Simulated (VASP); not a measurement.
# Mg in VASP: a series of runs, part 2 of 2

VASP 6.6.1. The steps go on from the part before.

### 3 Single point, LDA (zz strain of -2 %)

INCAR

```
SYSTEM = Mg
PREC = Accurate
ENCUT = 600
EDIFF = 1E-6
ISMEAR = -1
SIGMA = 0.03
LREAL = .False.
LASPH = .True.
NELM = 120
ALGO = Normal
ISIF = 2
LWAVE = .False.
LCHARG = .False.
GGA = CA
NBANDS = 7
GGA_COMPAT = .False.
```

KPOINTS

```
Automatic mesh
0
Gamma
  16 16 16
  0 0 0
```

POSCAR

```
Mg
1.0
    0.0000000000      2.2442560000      2.1993708800
    2.2442560000      0.0000000000      2.1993708800
    2.2442560000      2.2442560000      0.0000000000
Mg
1
Direct
    0.0000000000      0.0000000000      0.0000000000
```

Potentials or basis: VASP PAW LDA potentials, release 64 (Mg).

On the command line:

```sh
> cat potpaw_LDA.64/Mg/POTCAR > POTCAR
> mpirun -np 1 vasp_std > vasp.out
```

OUTCAR:

```text
SYSTEM = Mg
   PREC = Accurate
   ENCUT = 600
   EDIFF = 1E-6
   ISMEAR = -1
   LREAL = .False.
   LASPH = .True.
   NELM = 120
   ISIF = 2
   GGA = CA

 ion  position               nearest neighbor table
   1  0.000  0.000  0.000-

  LATTYP: Found a body centered tetragonal cell.
 ALAT       =     3.1738572726
 C/A-ratio  =     1.3859292911

  Lattice vectors:

 A1 = (   0.0000000000,  -2.2442560000,  -2.1993708800)
 A2 = (   0.0000000000,   2.2442560000,  -2.1993708800)
 A3 = (   2.2442560000,   0.0000000000,   2.1993708800)

Analysis of symmetry for initial positions (statically):
=====================================================================
 Subroutine PRICEL returns:
 Original cell was already a primitive cell.

 Routine SETGRP: Setting up the symmetry group for a
 body centered tetragonal supercell.

 Subroutine GETGRP returns: Found 16 space group operations
 (whereof 16 operations were pure point group operations)
 out of a pool of 16 trial point group operations.

The static configuration has the point symmetry D_4h.

Analysis of symmetry for dynamics (positions and initial velocities):
=====================================================================
 Subroutine PRICEL returns:
 Original cell was already a primitive cell.

 Routine SETGRP: Setting up the symmetry group for a
 body centered tetragonal supercell.

 Subroutine GETGRP returns: Found 16 space group operations
 (whereof 16 operations were pure point group operations)
 out of a pool of 16 trial point group operations.

The dynamic configuration has the point symmetry D_4h.

 Subroutine INISYM returns: Found 16 space group operations
 (whereof 16 operations are pure point group operations),
 and found     1 'primitive' translations

----------------------------------------------------------------------------------------

                                     Primitive cell

  volume of cell :      22.1551

  direct lattice vectors                    reciprocal lattice vectors
     0.000000000  2.244256000  2.199370880    -0.222790983  0.222790983  0.227337738
     2.244256000  0.000000000  2.199370880     0.222790983 -0.222790983  0.227337738
     2.244256000  2.244256000  0.000000000     0.222790983  0.222790983 -0.227337738

  length of vectors
     3.142278992  3.142278992  3.173857273     0.388528108  0.388528108  0.388528108

  position of ions in fractional coordinates (direct lattice)
     0.000000000  0.000000000  0.000000000

  ion indices of the primitive-cell ions
   primitive index   ion index
                 1           1

----------------------------------------------------------------------------------------

 KPOINTS: Automatic mesh

Automatic generation of k-mesh.
 Grid dimensions read from file:
 generate k-points for:   16   16   16

 Generating k-lattice:

  Cartesian coordinates                     Fractional coordinates (reciprocal lattice)
    -0.013924436  0.013924436  0.014208609     0.062500000  0.000000000  0.000000000
     0.013924436 -0.013924436  0.014208609     0.000000000  0.062500000  0.000000000
     0.013924436  0.013924436 -0.014208609    -0.000000000 -0.000000000  0.062500000

  Length of vectors
     0.024283007  0.024283007  0.024283007

  Shift w.r.t. Gamma in fractional coordinates (k-lattice)
     0.000000000  0.000000000  0.000000000

 Subroutine IBZKPT returns following result:
 ===========================================

 Found    349 irreducible k-points:

 Following reciprocal coordinates:
            Coordinates               Weight
  0.000000  0.000000  0.000000      1.000000
  0.062500 -0.000000  0.000000      8.000000
  0.125000 -0.000000  0.000000      8.000000
  0.187500  0.000000  0.000000      8.000000
  0.250000 -0.000000  0.000000      8.000000
  0.312500  0.000000  0.000000      8.000000
[... 16 lines left out ...]
 -0.125000  0.062500  0.000000      8.000000
 -0.062500  0.062500  0.000000      4.000000
 [... further k-points ...]
   k-points           NKPTS =    349   k-points in BZ     NKDIM =    349   number of bands    NBANDS=      7
   number of dos      NEDOS =    301   number of ions     NIONS =      1
   total plane-waves  NPLWV =  21952
   dimension x,y,z NGX =    28 NGY =   28 NGZ =   28
   dimension x,y,z NGXF=    56 NGYF=   56 NGZF=   56
   ions per type =               1
   NGX,Y,Z   is equivalent  to a cutoff of  14.81, 14.81, 14.67 a.u.
   NGXF,Y,Z  is equivalent  to a cutoff of  29.63, 29.63, 29.33 a.u.
 SYSTEM =  Mg
   PREC   = accura    normal or accurate (medium, high low for compatibility)
   ISTART =      0    job   : 0-new  1-cont  2-samecut
   ICHARG =      2    charge: 1-file 2-atom 10-const
   ISPIN  =      1    spin polarized calculation?
   LNONCOLLINEAR =      F non collinear calculations
   LSORBIT =      F    spin-orbit coupling
   LASPH  =      T    aspherical Exc in radial PAW
   ENCUT  =  600.0 eV  44.10 Ry    6.64 a.u.   6.28  6.28  6.34*2*pi/ulx,y,z
   NELM   =    120;   NELMIN=  2; NELMDL= -5     # of ELM steps
   EDIFF  = 0.1E-05   stopping-criterion for ELM
   LREAL  =      F    real-space projection
   EDIFFG = 0.1E-04   stopping-criterion for IOM
   NSW    =      0    number of steps for IOM
   IBRION =     -1    ionic relax: 0-MD 1-quasi-New 2-CG
   NFREE  =      0    steps in history (QN), initial steepest desc. (CG)
   ISIF   =      2    stress and relaxation
   ISYM   =      2    0-nonsym 1-usesym 2-fastsym
   POTIM  = 0.5000    time-step for ionic-motion
   TEBEG  =    0.0;   TEEND  =   0.0 temperature during run
   PSTRESS=    0.0 pullay stress
   NELECT =       2.0000    total number of electrons
   NUPDOWN=      -1.0000    fix difference up-down
   EMIN   =  10.00;   EMAX   =-10.00  energy-range for DOS
   EFERMI =   0.00;   METHOD = LEGACY
   ISMEAR =    -1;   SIGMA  =   0.03  broadening in eV -4-tet -1-fermi 0-gaus
   EFERMI_NEDOS =   21; number of points for ismear=-14 and -15
   IALGO  =     38    algorithm
   IMIX   =      4    mixing-type and parameters
     AMIX     =   0.40;   BMIX     =  1.00
     AMIX_MAG =   1.60;   BMIX_MAG =  1.00
  volume/ion in A,a.u.               =      22.16       149.51
  Fermi-wavevector in a.u.,A,eV,Ry     =   0.734391  1.387797  7.338023  0.539329
  Thomas-Fermi vector in A             =   1.827332
   LORBIT       =      0    0 simple, 1 ext, 2 COOP (PROOUT), +10 PAW based schemes
   GGA     = CA    functional components
   LHFCALC =     F    Hartree Fock is set to
   AEXX    =    0.0000 exact exchange contribution
   IVDW    =     0    specifies the selected vdW correction
   LEPSILON=     F    determine dielectric tensor
   LRPA    =     F    only Hartree local field effects (RPA)
 non-spin polarized calculation
  energy-cutoff  :      600.00
  volume of cell :       22.16
 maximum number of plane-waves:       754
 NGX is ok and might be reduce to    28

 number of electron       2.0000000 magnetization

 Free energy of the ion-electron system (eV)
  ---------------------------------------------------
  ext. energy  EPLUGINS =         0.00000000
  ---------------------------------------------------
  free energy    TOTEN  =        -1.79415176 eV

  energy without entropy =       -1.79293128  energy(sigma->0) =       -1.79354152

 E-fermi :   2.6283     XC(G=0):  -8.7954

 val. band max:        2.6017471263   @ k =   0.5000   0.5000   0.0000
 cond. band min:       2.6579093980   @ k =  -0.3750   0.1875   0.0625
 fundamental gap:      0.0561622717
 Fermi energy:         2.6282858581

 k-point     1 :       0.0000    0.0000    0.0000
  band No.  band energies     occupation
      1      -4.4179      2.00000
      2      15.1209      0.00000
      3      15.1209      0.00000
      4      15.2721      0.00000
      5      17.1281      0.00000
      6      17.1760      0.00000
      7      17.1760      0.00000
[... 221 lines left out ...]
 k-point    24 :      -0.0625    0.0625    0.0000
  band No.  band energies     occupation
      1      -4.1844      2.00000
      2      12.8549      0.00000
      3      13.7600      0.00000
      4      15.3477      0.00000
      5      17.3437      0.00000
      6      17.5571      0.00000
      7      18.1808      0.00000

 [... further k-points ...]

------------------------ aborting loop because EDIFF is reached ----------------------------------------

  FORCE on cell =-STRESS in cart. coord.  units (eV):
  Direction    XX          YY          ZZ          XY          YZ          ZX
  --------------------------------------------------------------------------------------
  -------------------------------------------------------------------------------------
  Total       -0.1226128     -0.1226128     -0.1609032      0.0000000      0.0000000     -0.0000000
  in kB       -8.8669246     -8.8669246    -11.6359531      0.0000000      0.0000000     -0.0000000
  external PRESSURE =      -9.7899341 kB  Pullay stress =       0.0000000 kB

 VOLUME and BASIS-vectors are now :
 -----------------------------------------------------------------------------
  energy-cutoff  :      600.00
  volume of cell :       22.16
      direct lattice vectors                 reciprocal lattice vectors
     0.000000000  2.244256000  2.199370880    -0.222790983  0.222790983  0.227337738
     2.244256000  0.000000000  2.199370880     0.222790983 -0.222790983  0.227337738
     2.244256000  2.244256000  0.000000000     0.222790983  0.222790983 -0.227337738

 POSITION                                       TOTAL-FORCE (eV/Angst)
 -----------------------------------------------------------------------------------
      0.00000      0.00000      0.00000         0.000000      0.000000      0.000000
 -----------------------------------------------------------------------------------
    total drift:                                0.000000     -0.000000     -0.000000

  FREE ENERGIE OF THE ION-ELECTRON SYSTEM (eV)
  ---------------------------------------------------
  free  energy   TOTEN  =        -1.7941517565 eV

  energy  without entropy=       -1.7929312779  energy(sigma->0) =       -1.79354152
```

Run time: 47 s. Hardware: 1 thread of Intel Xeon (Emerald Rapids), shared host; peak memory 0.19 GiB.

What came out:

```yaml
Free_energy: -1.7942 eV
Pressure: -1.0 GPa
Band_gap_on_the_k_mesh: zero (bands 1 and 2 overlap by 2.75 eV)
```

Caveat: the cell differs from its parent crystal (zz strain of -2 %).

### 4 Single point, LDA (equal xx and yy strain of -2 %)

INCAR

```
PREC     = Accurate       # precision mode
ENCUT    = 600            # plane-wave cutoff, eV
EDIFF    = 1E-6           # SCF threshold, eV
ISMEAR   = -1             # smearing method
SIGMA    = 0.03           # smearing width, eV
LREAL    = False          # projectors in reciprocal space
LASPH    = True           # aspherical terms in the spheres
NELM     = 120            # most SCF steps
ALGO     = Normal         # electronic algorithm
ISIF     = 2              # what is computed and relaxed
LWAVE    = False          # write WAVECAR
LCHARG   = False          # write CHGCAR
GGA      = CA             # functional
NBANDS   = 7              # bands
GGA_COMPAT= False
```

KPOINTS

```
regular mesh
0
Gamma
  16 16 16
```

POSCAR

```
Mg
1.0
    0.0000000000      2.1993708800      2.2442560000
    2.1993708800      0.0000000000      2.2442560000
    2.1993708800      2.1993708800      0.0000000000
Mg
1
Direct
    0.0000000000      0.0000000000      0.0000000000
```

Potentials or basis: VASP PAW LDA potentials, release 64 (Mg).

On the command line:

```sh
> cat potpaw_LDA.64/Mg/POTCAR > POTCAR
> mpirun -np 1 vasp_std > vasp.out
```

OUTCAR:

```text
PREC = Accurate
   ENCUT = 600
   EDIFF = 1E-6
   ISMEAR = -1
   LREAL = False
   LASPH = True
   NELM = 120
   ISIF = 2
   GGA = CA

 ion  position               nearest neighbor table
   1  0.000  0.000  0.000-

  LATTYP: Found a body centered tetragonal cell.
 ALAT       =     3.1103801272
 C/A-ratio  =     1.4430750636

  Lattice vectors:

 A1 = (  -2.1993708800,   0.0000000000,   2.2442560000)
[... 417 lines left out ...]
      4      15.6930      0.00000
      5      17.6598      0.00000
      6      17.9222      0.00000
      7      18.4471      0.00000

 [... further k-points ...]

------------------------ aborting loop because EDIFF is reached ----------------------------------------

  FORCE on cell =-STRESS in cart. coord.  units (eV):
  Direction    XX          YY          ZZ          XY          YZ          ZX
  --------------------------------------------------------------------------------------
  -------------------------------------------------------------------------------------
  Total       -0.0262836     -0.0262836     -0.0325291      0.0000000      0.0000000      0.0000000
  in kB       -1.9395280     -1.9395280     -2.4003980      0.0000000      0.0000000      0.0000000
  external PRESSURE =      -2.0931513 kB  Pullay stress =       0.0000000 kB

 VOLUME and BASIS-vectors are now :
 -----------------------------------------------------------------------------
  energy-cutoff  :      600.00
  volume of cell :       21.71
      direct lattice vectors                 reciprocal lattice vectors
     0.000000000  2.199370880  2.244256000    -0.227337738  0.227337738  0.222790983
     2.199370880  0.000000000  2.244256000     0.227337738 -0.227337738  0.222790983
     2.199370880  2.199370880  0.000000000     0.227337738  0.227337738 -0.222790983

 POSITION                                       TOTAL-FORCE (eV/Angst)
 -----------------------------------------------------------------------------------
      0.00000      0.00000      0.00000        -0.000000      0.000000      0.000000
 -----------------------------------------------------------------------------------
    total drift:                                0.000000     -0.000000     -0.000000

  FREE ENERGIE OF THE ION-ELECTRON SYSTEM (eV)
  ---------------------------------------------------
  free  energy   TOTEN  =        -1.7955307715 eV

  energy  without entropy=       -1.7940382976  energy(sigma->0) =       -1.79478453
```

OSZICAR:

```text
N       E                     dE             d eps       ncg     rms          rms(c)
DAV:   1    -0.100990715524E+01   -0.10099E+01   -0.88415E+02  5145   0.222E+02
DAV:   2    -0.180324586182E+01   -0.79334E+00   -0.75311E+00  6370   0.122E+01
DAV:   3    -0.180612855278E+01   -0.28827E-02   -0.28819E-02  6636   0.843E-01
DAV:   4    -0.180613193438E+01   -0.33816E-05   -0.33818E-05  7112   0.217E-02
DAV:   5    -0.180613193662E+01   -0.22441E-08   -0.22894E-08  6608   0.388E-04    0.636E-01
DAV:   6    -0.180013864316E+01    0.59933E-02   -0.44450E-04  6363   0.908E-02    0.403E-01
DAV:   7    -0.179553431493E+01    0.46043E-02   -0.15434E-03  5999   0.166E-01    0.210E-02
DAV:   8    -0.179553109609E+01    0.32188E-05   -0.90800E-06  7490   0.159E-02    0.456E-03
DAV:   9    -0.179553077152E+01    0.32457E-06   -0.24899E-07  6041   0.215E-03
   1 F= -.17955308E+01 E0= -.17947845E+01  d E =-.149247E-02
```

Run time: 50 s. Hardware: 1 thread of Intel Xeon 8481C, shared host; peak memory 0.19 GiB.

Results:

* Free energy: -1.7955 eV
* Pressure: -0.2 GPa
* Band gap on the k mesh: zero (bands 1 and 2 overlap by 2.84 eV)

Caveat: the cell differs from its parent crystal (equal xx and yy strain of -2 %).

### 5 Single point, LDA (zz strain of -3 %)

INCAR

```
PREC = Accurate
ENCUT = 600
EDIFF = 1E-6
ISMEAR = -1
SIGMA = 0.03
LREAL = False
LASPH = True
NELM = 120
ALGO = Normal
ISIF = 2
LWAVE = False
LCHARG = True
LELF = True
LVHAR = True
NBANDS = 7
GGA_COMPAT = False
```

KPOINTS is that of step 4.

POSCAR

```
Mg
1.0
    0.0000000000      2.2442560000      2.1769283200
    2.2442560000      0.0000000000      2.1769283200
    2.2442560000      2.2442560000      0.0000000000
Mg
1
Direct
    0.0000000000      0.0000000000      0.0000000000
```

On the command line:

```sh
> cat potpaw_LDA.64/Mg/POTCAR > POTCAR
> mpirun -np 1 vasp_std > vasp.out
```

It took 1.9 min on 1 thread of Intel Xeon 8481C, shared host; peak memory 0.2 GiB.

It converged, with:

| Quantity | Value |
| --- | --- |
| Free energy | -1.7954 eV |
| Pressure | -0.6 GPa |
| Band gap on the k mesh | zero (bands 1 and 2 overlap by 2.73 eV) |

Levels at points of the mesh, in eV from the Fermi level:
| k point | band 1 | band 2 | band 3 | band 4 | band 5 | band 6 |
| --- | --- | --- | --- | --- | --- | --- |
| (0.00, 0.00, 0.00) | -7.10 | 12.53 | 12.53 | 12.76 | 14.60 | 14.67 |
| (0.50, 0.00, 0.00) | -1.74 | -1.31 | 11.21 | 11.76 | 12.07 | 12.57 |
| (0.50, 0.50, 0.00) | 0.06 | 1.14 | 6.00 | 6.82 | 6.82 | 9.82 |
| (0.50, 0.00, 0.50) | -0.35 | 0.67 | 6.33 | 7.24 | 7.35 | 10.23 |

Caveat: the cell differs from its parent crystal (zz strain of -3 %).

### 6 The runs side by side

| cell | cutoff (eV) | gap on the mesh (eV) | pressure (GPa) |
| --- | --- | --- | --- |
| a = 3.127 Å, angles 62.0°, 1 atom | 520 | none | -1.5 |
| a = 3.142, b = 3.142, c = 3.174 Å, angles 59.7, 59.7, 60.7°, 1 atom | 600 | none | -1.0 |
| a = 3.142, b = 3.142, c = 3.110 Å, angles 60.3, 60.3, 59.3°, 1 atom | 600 | none | -0.2 |
| a = 3.127, b = 3.127, c = 3.174 Å, angles 59.5, 59.5, 61.0°, 1 atom | 600 | none | -0.6 |

Alike in all rows: task single point; level LDA; potentials or basis VASP PAW LDA potentials, release 64 (Mg); no spin polarisation; k mesh 16 × 16 × 16; smearing fermi-dirac 0.03 eV.

Total energies depend on the potentials used, so only differences within one code and one set of settings carry meaning.

The gap in the log of VASP goes by the Fermi energy; the results here count the filled bands.